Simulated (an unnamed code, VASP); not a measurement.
## P: VASP beside the unnamed code

Contents of POSCAR:

```
P
1.0
    1.6717605543      0.9651914061      3.3349940213
   -1.6717605543      0.9651914061      3.3349940213
    0.0000000000     -1.9303828121      3.3349940213
P
2
Direct
    0.2270802500      0.2270802500      0.2270802500
    0.7729197500      0.7729197500      0.7729197500
```

Contents of INCAR.step1:

```
SYSTEM = P
PREC = Accurate
ENCUT = 520
ISMEAR = 0
SIGMA = 0.15
LREAL = .False.
LASPH = .True.
NELM = 100
NBANDS = 12
GGA = PE
ALGO = Normal
EDIFF = 1E-4
LWAVE = .True.
LCHARG = .False.
```

Contents of INCAR.step2:

```
SYSTEM = P
PREC = Accurate
ENCUT = 520
EDIFF = 1E-6
ISMEAR = 0
SIGMA = 0.15
LREAL = .False.
LASPH = .True.
NELM = 100
ALGO = Normal
ISIF = 2
LWAVE = .False.
LCHARG = .True.
METAGGA = R2SCAN
LMIXTAU = .True.
LELF = .True.
LVHAR = .True.
NBANDS = 12
ISTART = 1
```

File KPOINTS:

```
Automatic mesh
0
Gamma
  18 18 18
  0 0 0
```

Input for the unnamed code:

```yaml
crystal:
  lattice:
    - [1.6717605543, 0.9651914061, 3.3349940213]
    - [-1.6717605543, 0.9651914061, 3.3349940213]
    - [0.0, -1.9303828121, 3.3349940213]
  atoms:
    - { symbol: P, position: [0.22708025, 0.22708025, 0.22708025] }
    - { symbol: P, position: [0.77291975, 0.77291975, 0.77291975] }
basis:
  ecutwfc: 500
kpoints:
  mp_grid: { grid: [18, 18, 18] }
hamiltonian:
  xc: r2scan
scf:
  occupations: { method: gaussian, width: 0.15 }
output:
  forces: true
  stress: true
  eigenvalues: true
```

Alike in both runs: task single point; functional r2SCAN; k mesh 18 × 18 × 18; occupations gaussian, width 0.15 eV; no spin polarisation.

```csv
,VASP,unnamed code
version,VASP 6.6.1,unnamed code
potentials or method,"VASP PAW PBE potentials, release 64 (P)","scalar-relativistic, plane waves, PAW"
plane-wave cutoff (eV),520,500
valence electrons in the cell,10,10
```

|  | VASP | unnamed code | unnamed code less VASP |
| --- | --- | --- | --- |
| gap on the k mesh at the Fermi level (eV) | none | none | - |
| pressure (GPa) | 2.5 | 3.1 | +0.59 |
| traceless stress, the component that is largest in VASP (GPa) | -4.49 | -4.51 | -0.019 |
| rms of the force components (eV/Å) | 0.265 | 0.202 | -0.0627 |

VASP's potentials were made for PBE, not for r2SCAN. Atom by atom the forces differ by 0.063 eV/Å (rms over components). A gap of «none» marks a metal or a gap that the smearing closes. The functional is the same, so the differences come from potentials, cutoffs and numerics.

How long it took:

|  | VASP | unnamed code |
| --- | --- | --- |
| wall time | not given | 25 s |
| run on | 1 core | 1 thread |
| processor | Intel Xeon Platinum 8259CL (Skylake/Cascade Lake) | Arm Neoverse V2 |
| launch command | `mpirun -np 1 vasp_std > vasp.out` | `dft run input.yaml --threads 1 --pin off --max-ram 2560MiB --backend cpu --events-out ev --progress --plain --runs-dir out` |

Each time is that of a single run on a shared host, so it is rough. A run may also have computed things that aren't shown. The unnamed code was a development build. These times show the scale of the cost.
